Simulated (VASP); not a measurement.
HBr, 4 atoms in the cell. The structure is tetragonal, space group I4/mmm (No. 139). The conventional cell has a = 5.201 Å, b = 5.201 Å, c = 3.345 Å, α = 90.00°, β = 90.00°, γ = 90.00°. H (site symmetry 4/mmm) has 2 Br at 1.67 Å within 2.2 Å. Br (site symmetry 4/mmm) has 2 H at 1.67 Å within 2.2 Å. 

- Program: VASP 6.6.1
- Task: single point
- Functional: PBEsol
- Potentials or basis: VASP PAW PBE potentials, release 64 (H, Br)
- Cutoff: 520 eV
- k mesh: 6 × 6 × 8
- Occupations: gaussian, width 0.02 eV
- Spin: no spin polarisation
- Dipole correction: no
- Further INCAR settings: ALGO = Normal; EDIFF = 1e-06; NBANDS = 16

Potentials or basis: VASP PAW PBE potentials, release 64 (H, Br).

The run is started by

```console
$ cat potpaw_PBE.64/H/POTCAR potpaw_PBE.64/Br/POTCAR > POTCAR
$ mpirun -np 1 vasp_std > vasp.out
```

Hardware: 1 thread of Intel(R) Xeon(R) 6975P-C (Granite Rapids), with other jobs on the host.

Task: Estimate the wall time of this run.

Result: Run time: 24 s on 1 thread of Intel(R) Xeon(R) 6975P-C (Granite Rapids), on a shared host, peak memory 0.23 GiB. Counts: scf iterations 12, k points 50.
